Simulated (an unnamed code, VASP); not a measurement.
Two plane-wave programs on TiTeSe

File INCAR:

```
PREC = Accurate
ENCUT = 400
EDIFF = 1E-6
ISMEAR = 0
SIGMA = 0.001
LREAL = False
LASPH = True
NELM = 120
ALGO = Normal
ISIF = 2
LWAVE = False
LCHARG = False
LDIPOL = True
IDIPOL = 3
DIPOL = 0.5 0.5 0.293
GGA = PE
NBANDS = 19
GGA_COMPAT = False
NELMDL = -8
```

KPOINTS

```
regular mesh
0
Gamma
  6 6 1
```

Contents of POSCAR:

```
TiTeSe
1.0
    3.6831555593      0.0000000000      0.0000000000
   -1.8415777796      3.1897062804      0.0000000000
    0.0000000000      0.0000000000     30.7625539864
Ti Se Te
1 1 1
Direct
    0.0000000000      0.0000000000      0.2972932513
    0.3333333333      0.6666666667      0.3421224658
    0.6666666667      0.3333333333      0.2382747377
```

Input for the unnamed code:

```yaml
crystal:
  lattice:
    - [3.6831555593, 0.0, 0.0]
    - [-1.8415777796, 3.1897062804, 0.0]
    - [0.0, 0.0, 30.7625539864]
  atoms:
    - { symbol: Ti, position: [0.0, 0.0, 0.2972932513] }
    - { symbol: Se, position: [0.3333333333, 0.6666666667, 0.3421224658] }
    - { symbol: Te, position: [0.6666666667, 0.3333333333, 0.2382747377] }
  periodic: [true, true, false]
kpoints:
  mp_grid: { grid: [6, 6, 1] }
hamiltonian:
  xc: pbe
scf:
  occupations: { method: gaussian, width: 0.001 }
  n_extra_bands: 4
output:
  forces: true
  stress: true
  eigenvalues: true
```

Alike in both runs: task single point; functional PBE; k mesh 6 × 6 × 1; occupations gaussian, width 0.001 eV; no spin polarisation.

|  | VASP | unnamed code |
| --- | --- | --- |
| version | VASP 6.6.1 | unnamed code |
| potentials or method | VASP PAW PBE potentials, release 64 (Ti_sv, Se, Te) | plane waves |
| plane-wave cutoff (eV) | 400 | 420 |
| valence electrons in the cell | 24 | 44 |

The unnamed code gave:

* rms of the force components (eV/Å): 0.095

What did VASP give for the same quantities?

rms of the force components (eV/Å): 0.103.

Atom by atom the forces differ by 0.009 eV/Å (rms over components). The functional is the same, so the differences come from potentials, cutoffs and numerics. VASP's potentials hold 24 valence electrons a cell and the unnamed code's 44, so a difference there can come from the potentials and not from the codes.

Neither program's run includes spin-orbit coupling.

Run times:

- unnamed code: 2.4 s of wall time on 4 threads of an Arm Neoverse V2, started by `dft run input.yaml --threads 4 --pin off --max-ram 4608MiB --backend cpu --events-out ev --progress --plain --runs-dir out`.

Each time is that of a single run on a host shared with other jobs, which can slow it. A run may also have computed things that aren't shown. The unnamed code was a development build. These times show the scale of the cost.
